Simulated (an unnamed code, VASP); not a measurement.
**GdO in VASP and in the unnamed code**

```
Gd O
1.0
     5.40000    2.70000    2.70000
     2.70000    5.40000    2.70000
     2.70000    2.70000    5.40000
Gd O
2 2
Direct
  0.00000 0.00000 0.00000
  0.50000 0.50000 0.50000
  0.37500 0.37500 0.37500
  0.87500 0.87500 0.87500
```

Alike in both runs: task single point; functional r2SCAN; k mesh 6 × 6 × 6; occupations fermi-dirac, width 0.1 eV; collinear spin.

|  | VASP | unnamed code |
| --- | --- | --- |
| version | VASP 6.6.1 | unnamed code |
| potentials or method | VASP PAW PBE potentials, release 64 (Gd, O), cutoff 520 eV | PAW, plane waves, scalar-relativistic |
| valence electrons in the cell | 48 | 48 |

The unnamed code gave:

* pressure (GPa): -2.3
* net moment per atom (μB): 3.95
* size of the moment on the site where the two differ most (μB): 7.02

Q: Estimate VASP's values.

A: Pressure (GPa): -2.3; net moment per atom (μB): 3.95; size of the moment on the site where the two differ most (μB): 6.98.

VASP's potentials were made for PBE, not for r2SCAN. Site moments also hang on the region over which each program counts them. The unnamed code's warnings: stability check not made.

Neither program's run includes spin-orbit coupling.
